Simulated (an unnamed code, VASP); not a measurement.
# One calculation of ZrS, two programs

```
Zr S
1.0
     0.00000    2.52732    2.76421
     2.45860    0.00000    2.76421
     2.45860    2.52732    0.00000
Zr S
1 1
Direct
  0.00000 0.00000 0.00000
  0.50000 0.50000 0.50000
```

Change from the starting cell: strain +e along x and -e along y -0.0133, strain +e along z and -e/2 along x and y +0.0700.

Alike in both runs: task single point; functional PBEsol; k mesh 16 × 16 × 16; occupations gaussian, width 0.15 eV; no spin polarisation.

|  | VASP | unnamed code |
| --- | --- | --- |
| version | VASP 6.6.1 | unnamed code |
| potentials or method | VASP PAW PBE potentials, release 64 (Zr_sv, S) | scalar-relativistic, plane waves, PAW |
| plane-wave cutoff (eV) | 520 | 420 |
| valence electrons in the cell | 18 | 18 |

The unnamed code gave:

```
gap on the k mesh at the Fermi level (eV)                     : none
pressure (GPa)                                                : 4.9
traceless stress, the component that is largest in VASP (GPa) : -17.63
```

Question: Which values does VASP return?

Answer: gap on the k mesh at the Fermi level (eV): none; pressure (GPa): 5.1; traceless stress, the component that is largest in VASP (GPa): -17.72.

VASP's potentials were made for PBE, not for PBEsol, and the unnamed code warns of the same on its side. A gap of «none» marks a metal or a gap that the smearing closes. The functional is the same, so the differences come from potentials, cutoffs and numerics.

Cost of the runs:

|  | VASP | unnamed code |
| --- | --- | --- |
| wall time | not given | 34 s |
| run on | 1 core | 1 thread |
| processor | Intel Xeon Platinum 8259CL (Skylake/Cascade Lake) | Arm Neoverse N1 |
| launch command | `mpirun -np 1 vasp_std > vasp.out` | `dft run input.yaml --threads 1 --pin off --max-ram 2048MiB --backend cpu --events-out ev --progress --plain --runs-dir out` |

Each time is that of a single run on a host shared with other jobs, which can slow it. A time includes anything else that the run computed. The unnamed code was a development build. These times show the scale of the cost.
